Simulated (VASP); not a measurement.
# ZnAs2I2 in VASP: settings compared

The runs below take ZnAs2I2 through single point, with RPBE, PBE.

Everything below comes from runs of VASP 6.6.1. Logs are shortened: lines on timing, memory, paths and dates and some standing lists are left out, and cuts for length are marked.

## Step 1: The cell of the first run

The typed cell holds 5 atoms: a = 4.958 Å, b = 4.958 Å, c = 7.949 Å, α = 90.00°, β = 90.00°, γ = 120.00°.

## Step 2: Single point, RPBE

INCAR

```
ALGO = Normal
EDIFF = 1E-6
ENCUT = 520
GGA = RP
ISIF = 2
ISMEAR = -1
LASPH = T
LCHARG = F
LREAL = F
LWAVE = F
NBANDS = 26
NELM = 80
PREC = Accurate
SIGMA = 0.1
```

KPOINTS

```
k-points
0
Gamma
  4 4 3
```

POSCAR

```
ZnAs2I2
1.0
    4.9578390000      0.0000000000      0.0000000000
   -2.4789200000      4.2936170000      0.0000000000
    0.0000000000      0.0000000000      7.9489920000
I As Zn
2 2 1
Direct
    0.3333000000      0.6667000000      0.3694400000
    0.6667000000      0.3333000000      0.6305600000
    0.3333000000      0.6667000000      0.7679300000
    0.6667000000      0.3333000000      0.2320700000
    0.0000000000      0.0000000000      0.0000000000
```

Potentials or basis: VASP PAW PBE potentials, release 64 (I, As, Zn).

Started as:

```console
cat potpaw_PBE.64/I/POTCAR potpaw_PBE.64/As/POTCAR potpaw_PBE.64/Zn/POTCAR > POTCAR
mpirun -np 1 vasp_std > vasp.out
```

OUTCAR:

```text
EDIFF = 1E-6
   ENCUT = 520
   GGA = RP
   ISIF = 2
   ISMEAR = -1
   LASPH = T
   LREAL = F
   NELM = 80
   PREC = Accurate

 ion  position               nearest neighbor table
   1  0.333  0.667  0.369-   4 3.06   4 3.06   4 3.06   3 3.17   2 3.54   2 3.54   2 3.54
   2  0.667  0.333  0.631-   3 3.06   3 3.06   3 3.06   4 3.17   1 3.54   1 3.54   1 3.54
   3  0.333  0.667  0.768-   2 3.06   2 3.06   2 3.06   1 3.17
   4  0.667  0.333  0.232-   1 3.06   1 3.06   1 3.06   2 3.17
   5  0.000  0.000  0.000-

  LATTYP: Found a hexagonal cell.
 ALAT       =     4.9578390000
 C/A-ratio  =     1.6033178972

  Lattice vectors:

 A1 = (   4.9578390000,   0.0000000000,   0.0000000000)
 A2 = (  -2.4789200000,   4.2936170000,   0.0000000000)
 A3 = (   0.0000000000,   0.0000000000,   7.9489920000)

Analysis of symmetry for initial positions (statically):
=====================================================================
 Subroutine PRICEL returns:
 Original cell was already a primitive cell.

 Routine SETGRP: Setting up the symmetry group for a
 hexagonal supercell.

 Subroutine GETGRP returns: Found  4 space group operations
 (whereof  4 operations were pure point group operations)
 out of a pool of 24 trial point group operations.

The static configuration has the point symmetry C_2h.

Analysis of symmetry for dynamics (positions and initial velocities):
=====================================================================
 Subroutine PRICEL returns:
 Original cell was already a primitive cell.

 Routine SETGRP: Setting up the symmetry group for a
 hexagonal supercell.

 Subroutine GETGRP returns: Found  4 space group operations
 (whereof  4 operations were pure point group operations)
 out of a pool of 24 trial point group operations.

The dynamic configuration has the point symmetry C_2h.

 Subroutine INISYM returns: Found  4 space group operations
 (whereof  4 operations are pure point group operations),
 and found     1 'primitive' translations

----------------------------------------------------------------------------------------

                                     Primitive cell

  volume of cell :     169.2107

  direct lattice vectors                    reciprocal lattice vectors
     4.957839000  0.000000000  0.000000000     0.201700781  0.116451957  0.000000000
    -2.478920000  4.293617000  0.000000000     0.000000000  0.232903866  0.000000000
     0.000000000  0.000000000  7.948992000     0.000000000  0.000000000  0.125802114

  length of vectors
     4.957839000  4.957841396  7.948992000     0.232903979  0.232903866  0.125802114

  position of ions in fractional coordinates (direct lattice)
     0.333300000  0.666700000  0.369440000
     0.666700000  0.333300000  0.630560000
     0.333300000  0.666700000  0.767930000
     0.666700000  0.333300000  0.232070000
     0.000000000  0.000000000  0.000000000

  ion indices of the primitive-cell ions
   primitive index   ion index
                 1           1
                 2           2
                 3           3
                 4           4
                 5           5

----------------------------------------------------------------------------------------

 KPOINTS: k-points

Automatic generation of k-mesh.
 Grid dimensions read from file:
 generate k-points for:    4    4    3

 Generating k-lattice:

  Cartesian coordinates                     Fractional coordinates (reciprocal lattice)
     0.050425195  0.029112989  0.000000000     0.250000000  0.000000000  0.000000000
     0.000000000  0.058225967  0.000000000     0.000000000  0.250000000  0.000000000
     0.000000000  0.000000000  0.041934038     0.000000000  0.000000000  0.333333333

  Length of vectors
     0.058225995  0.058225967  0.041934038

  Shift w.r.t. Gamma in fractional coordinates (k-lattice)
     0.000000000  0.000000000  0.000000000

 Subroutine IBZKPT returns following result:
 ===========================================

 Found     17 irreducible k-points:

 Following reciprocal coordinates:
            Coordinates               Weight
  0.000000  0.000000  0.000000      1.000000
  0.250000  0.000000  0.000000      4.000000
 -0.250000  0.250000  0.000000      2.000000
  0.500000  0.000000  0.000000      2.000000
  0.500000  0.500000  0.000000      1.000000
  0.250000  0.250000  0.000000      2.000000
[... 9 lines left out ...]
 -0.250000  0.500000  0.333333      4.000000
  0.250000  0.500000  0.333333      4.000000
   k-points           NKPTS =     17   k-points in BZ     NKDIM =     17   number of bands    NBANDS=     26
   number of dos      NEDOS =    301   number of ions     NIONS =      5
   total plane-waves  NPLWV =  96000
   dimension x,y,z NGX =    40 NGY =   40 NGZ =   60
   dimension x,y,z NGXF=    80 NGYF=   80 NGZF=  120
   ions per type =               2   2   1
   NGX,Y,Z   is equivalent  to a cutoff of  13.41, 13.41, 12.55 a.u.
   NGXF,Y,Z  is equivalent  to a cutoff of  26.83, 26.83, 25.10 a.u.
 SYSTEM =  unknown system
   PREC   = accura    normal or accurate (medium, high low for compatibility)
   ISTART =      0    job   : 0-new  1-cont  2-samecut
   ICHARG =      2    charge: 1-file 2-atom 10-const
   ISPIN  =      1    spin polarized calculation?
   LNONCOLLINEAR =      F non collinear calculations
   LSORBIT =      F    spin-orbit coupling
   LASPH  =      T    aspherical Exc in radial PAW
   ENCUT  =  520.0 eV  38.22 Ry    6.18 a.u.   9.22  9.22 14.78*2*pi/ulx,y,z
   NELM   =     80;   NELMIN=  2; NELMDL= -5     # of ELM steps
   EDIFF  = 0.1E-05   stopping-criterion for ELM
   LREAL  =      F    real-space projection
   EDIFFG = 0.1E-04   stopping-criterion for IOM
   NSW    =      0    number of steps for IOM
   IBRION =     -1    ionic relax: 0-MD 1-quasi-New 2-CG
   NFREE  =      0    steps in history (QN), initial steepest desc. (CG)
   ISIF   =      2    stress and relaxation
   ISYM   =      2    0-nonsym 1-usesym 2-fastsym
   POTIM  = 0.5000    time-step for ionic-motion
   TEBEG  =    0.0;   TEEND  =   0.0 temperature during run
   PSTRESS=    0.0 pullay stress
   NELECT =      36.0000    total number of electrons
   NUPDOWN=      -1.0000    fix difference up-down
   EMIN   =  10.00;   EMAX   =-10.00  energy-range for DOS
   EFERMI =   0.00;   METHOD = LEGACY
   ISMEAR =    -1;   SIGMA  =   0.10  broadening in eV -4-tet -1-fermi 0-gaus
   EFERMI_NEDOS =   21; number of points for ismear=-14 and -15
   IALGO  =     38    algorithm
   IMIX   =      4    mixing-type and parameters
     AMIX     =   0.40;   BMIX     =  1.00
     AMIX_MAG =   1.60;   BMIX_MAG =  1.00
  volume/ion in A,a.u.               =      33.84       228.38
  Fermi-wavevector in a.u.,A,eV,Ry     =   0.977312  1.846851 12.995442  0.955138
  Thomas-Fermi vector in A             =   2.107999
   LORBIT       =      0    0 simple, 1 ext, 2 COOP (PROOUT), +10 PAW based schemes
   GGA     = RP    functional components
   LHFCALC =     F    Hartree Fock is set to
   AEXX    =    0.0000 exact exchange contribution
   IVDW    =     0    specifies the selected vdW correction
   LEPSILON=     F    determine dielectric tensor
   LRPA    =     F    only Hartree local field effects (RPA)
 non-spin polarized calculation
  energy-cutoff  :      520.00
  volume of cell :      169.21
 maximum number of plane-waves:      4595
 NGX is ok and might be reduce to    40

 number of electron      35.9999989 magnetization

 Free energy of the ion-electron system (eV)
  ---------------------------------------------------
  ext. energy  EPLUGINS =         0.00000000
  ---------------------------------------------------
  free energy    TOTEN  =        -8.04049771 eV

  energy without entropy =       -7.84861048  energy(sigma->0) =       -7.94455409

 E-fermi :   3.0756     XC(G=0):  -8.2802

 val. band max:        3.0536098007   @ k =  -0.2500   0.2500   0.0000
 cond. band min:       3.0966547976   @ k =   0.0000   0.2500   0.3333
 fundamental gap:      0.0430449970
 Fermi energy:         3.0756106388

 k-point     1 :       0.0000    0.0000    0.0000
  band No.  band energies     occupation
      1     -11.3223      2.00000
      2     -10.0659      2.00000
      3      -6.9708      2.00000
      4      -6.6166      2.00000
      5      -3.4442      2.00000
      6      -3.4441      2.00000
[... 18 lines left out ...]
     25       7.4045      0.00000
     26       8.2328      0.00000

 k-point     2 :       0.2500    0.0000    0.0000
  band No.  band energies     occupation
      1     -11.0740      2.00000
      2     -10.0339      2.00000
      3      -7.3389      2.00000
      4      -6.8467      2.00000
      5      -3.4462      2.00000
      6      -3.4365      2.00000
[... 18 lines left out ...]
     25       7.4516      0.00000
     26       8.5405      0.00000

 k-point     3 :      -0.2500    0.2500    0.0000
  band No.  band energies     occupation
      1     -11.0742      2.00000
      2     -10.0339      2.00000
      3      -7.3386      2.00000
      4      -6.8464      2.00000
      5      -3.4463      2.00000
      6      -3.4365      2.00000
[... 18 lines left out ...]
     25       7.4526      0.00000
     26       8.5411      0.00000

 k-point     4 :       0.5000    0.0000    0.0000
  band No.  band energies     occupation
      1     -10.6707      2.00000
      2     -10.1590      2.00000
      3      -7.5507      2.00000
      4      -7.2189      2.00000
      5      -3.4499      2.00000
      6      -3.4372      2.00000
[... 18 lines left out ...]
     25       7.8992      0.00000
     26       7.9351      0.00000
[... 293 lines left out ...]
      1     -10.6696      2.00000
      2     -10.1559      2.00000
      3      -7.5782      2.00000
      4      -7.2060      2.00000
      5      -3.4428      2.00000
      6      -3.4392      2.00000
[... 18 lines left out ...]
     25       7.7970      0.00000
     26       8.6740      0.00000

 k-point    16 :      -0.2500    0.5000    0.3333
  band No.  band energies     occupation
      1     -10.6700      2.00000
      2     -10.1556      2.00000
      3      -7.5781      2.00000
      4      -7.2054      2.00000
      5      -3.4428      2.00000
      6      -3.4391      2.00000
[... 18 lines left out ...]
     25       7.7967      0.00000
     26       8.6748      0.00000

 k-point    17 :       0.2500    0.5000    0.3333
  band No.  band energies     occupation
      1     -10.6700      2.00000
      2     -10.1556      2.00000
      3      -7.5781      2.00000
      4      -7.2054      2.00000
      5      -3.4428      2.00000
      6      -3.4392      2.00000
[... 18 lines left out ...]
     25       7.7975      0.00000
     26       8.6752      0.00000

------------------------ aborting loop because EDIFF is reached ----------------------------------------

  FORCE on cell =-STRESS in cart. coord.  units (eV):
  Direction    XX          YY          ZZ          XY          YZ          ZX
  --------------------------------------------------------------------------------------
  -------------------------------------------------------------------------------------
  Total       -0.6617295     -0.6598678     -0.3010661      0.0016131      0.0014926     -0.0025852
  in kB       -6.2656096     -6.2479813     -2.8506553      0.0152735      0.0141325     -0.0244783
  external PRESSURE =      -5.1214154 kB  Pullay stress =       0.0000000 kB

 VOLUME and BASIS-vectors are now :
 -----------------------------------------------------------------------------
  energy-cutoff  :      520.00
  volume of cell :      169.21
      direct lattice vectors                 reciprocal lattice vectors
     4.957839000  0.000000000  0.000000000     0.201700781  0.116451957  0.000000000
    -2.478920000  4.293617000  0.000000000     0.000000000  0.232903866  0.000000000
     0.000000000  0.000000000  7.948992000     0.000000000  0.000000000  0.125802114

 POSITION                                       TOTAL-FORCE (eV/Angst)
 -----------------------------------------------------------------------------------
     -0.00025      2.86255      2.93668        -0.000952      0.000550     -1.059186
      2.47917      1.43106      5.01232         0.000952     -0.000550      1.059186
     -0.00025      2.86255      6.10427        -0.001956      0.001129      0.497311
      2.47917      1.43106      1.84472         0.001956     -0.001129     -0.497311
      0.00000      0.00000      0.00000         0.000000      0.000000     -0.000000
 -----------------------------------------------------------------------------------
    total drift:                                0.000000      0.000000      0.000000

  FREE ENERGIE OF THE ION-ELECTRON SYSTEM (eV)
  ---------------------------------------------------
  free  energy   TOTEN  =        -8.0404977092 eV

  energy  without entropy=       -7.8486104752  energy(sigma->0) =       -7.94455409
```

Run time: 81 s. Hardware: 1 thread of AMD EPYC 7R13 (Zen 3), shared host; peak memory 0.3 GiB.

What came out:

- Free energy: -8.0405 eV
- Pressure: -0.5 GPa
- Largest force: 1.059 eV/Å
- Band gap on the k mesh: zero (bands 18 and 19 overlap by 0.39 eV)

Forces on the atoms (eV/Å):
```
I   -0.001  0.001 -1.059
I    0.001 -0.001  1.059
As  -0.002  0.001  0.497
As   0.002 -0.001 -0.497
Zn   0.000  0.000  0.000
```

Caveat: the k points lie up to 0.37 Å⁻¹ apart; the PAW data sets were made with another functional, which shifts forces and pressure a little; spin-orbit coupling is left out, which moves the levels of the heavy elements.

## Step 3: Single point, PBE

INCAR

```
SYSTEM = ZnAs2I2
ALGO = Normal ; EDIFF = 1E-6
ENCUT = 520 ; GGA = PE
ISIF = 2 ; ISMEAR = -1
LASPH = .True. ; LCHARG = .True.
LELF = .True. ; LREAL = .False.
LVHAR = .True. ; LWAVE = .False.
NBANDS = 26 ; NELM = 100
PREC = Accurate ; SIGMA = 0.1
```

KPOINTS

```
k-points
0
Gamma
  4 4 3
  0 0 0
```

POSCAR is that of step 2.

Potentials or basis: VASP PAW PBE potentials, release 64 (I, As, Zn).

Started as:

```console
cat potpaw_PBE.64/I/POTCAR potpaw_PBE.64/As/POTCAR potpaw_PBE.64/Zn/POTCAR > POTCAR
mpirun -np 1 vasp_std > vasp.out
```

OUTCAR:

```text
SYSTEM = ZnAs2I2
   EDIFF = 1E-6
   ENCUT = 520
   GGA = PE
   ISIF = 2
   ISMEAR = -1
   LASPH = .True.
   LREAL = .False.
   NELM = 100
   PREC = Accurate

 ion  position               nearest neighbor table
   1  0.333  0.667  0.369-   4 3.06   4 3.06   4 3.06   3 3.17   2 3.54   2 3.54   2 3.54
   2  0.667  0.333  0.631-   3 3.06   3 3.06   3 3.06   4 3.17   1 3.54   1 3.54   1 3.54
   3  0.333  0.667  0.768-   2 3.06   2 3.06   2 3.06   1 3.17
   4  0.667  0.333  0.232-   1 3.06   1 3.06   1 3.06   2 3.17
   5  0.000  0.000  0.000-

  LATTYP: Found a hexagonal cell.
 ALAT       =     4.9578390000
 C/A-ratio  =     1.6033178972
[... 684 lines left out ...]
  -------------------------------------------------------------------------------------
  Total       -1.9272278     -1.9253490     -1.5872124      0.0016292      0.0014271     -0.0024719
  in kB      -18.2480247    -18.2302352    -15.0285769      0.0154265      0.0135130     -0.0234053
  external PRESSURE =     -17.1689456 kB  Pullay stress =       0.0000000 kB

 VOLUME and BASIS-vectors are now :
 -----------------------------------------------------------------------------
  energy-cutoff  :      520.00
  volume of cell :      169.21
      direct lattice vectors                 reciprocal lattice vectors
     4.957839000  0.000000000  0.000000000     0.201700781  0.116451957  0.000000000
    -2.478920000  4.293617000  0.000000000     0.000000000  0.232903866  0.000000000
     0.000000000  0.000000000  7.948992000     0.000000000  0.000000000  0.125802114

 POSITION                                       TOTAL-FORCE (eV/Angst)
 -----------------------------------------------------------------------------------
     -0.00025      2.86255      2.93668        -0.000877      0.000506     -1.028323
      2.47917      1.43106      5.01232         0.000877     -0.000506      1.028323
     -0.00025      2.86255      6.10427        -0.001866      0.001077      0.441287
      2.47917      1.43106      1.84472         0.001866     -0.001077     -0.441287
      0.00000      0.00000      0.00000         0.000000      0.000000      0.000000
 -----------------------------------------------------------------------------------
    total drift:                                0.000000      0.000000      0.000000

  FREE ENERGIE OF THE ION-ELECTRON SYSTEM (eV)
  ---------------------------------------------------
  free  energy   TOTEN  =        -9.5681237892 eV

  energy  without entropy=       -9.3762564949  energy(sigma->0) =       -9.47219014
```

stdout:

```text
POSCAR found type information on POSCAR I AsZn
 POSCAR found :  3 types and       5 ions
 scaLAPACK will be used
 LDA part: xc-table for (Slater+PW92), standard interpolation
 POSCAR, INCAR and KPOINTS ok, starting setup
 FFT: planning ... GRIDC
 FFT: planning ... GRID_SOFT
 FFT: planning ... GRID
 WAVECAR not read
 entering main loop
```

Wall time 67 s (1 thread of Intel Xeon 8481C, shared host); peak memory 0.34 GiB.

Results:

- Free energy: -9.5681 eV
- Pressure: -1.7 GPa
- Largest force: 1.028 eV/Å
- Band gap on the k mesh: zero (bands 18 and 19 overlap by 0.38 eV)

Forces on the atoms (eV/Å):
```
I   -0.001  0.001 -1.028
I    0.001 -0.001  1.028
As  -0.002  0.001  0.441
As   0.002 -0.001 -0.441
Zn   0.000  0.000  0.000
```

Stress tensor (GPa, compression positive):
```
-1.82  0.00  0.00
 0.00 -1.82  0.00
 0.00  0.00 -1.50
```

Levels at points of the mesh, in eV from the Fermi level:
| k point | band 16 | band 17 | band 18 | band 19 | band 20 | band 21 |
| --- | --- | --- | --- | --- | --- | --- |
| (0.00, 0.00, 0.00) | -1.97 | -0.68 | -0.68 | -0.20 | -0.04 | -0.04 |
| (0.50, 0.00, 0.00) | -1.54 | -0.83 | 0.09 | 0.21 | 0.34 | 1.03 |
| (0.50, 0.50, 0.00) | -1.54 | -0.83 | 0.09 | 0.21 | 0.34 | 1.03 |

Caveat: the k points lie up to 0.37 Å⁻¹ apart; spin-orbit coupling is left out, which moves the levels of the heavy elements; forces of over 1 eV/Å act on the atoms, so gaps and moduli don't describe the material at rest.

The gap in the log of VASP goes by the Fermi energy; the results here count the filled bands.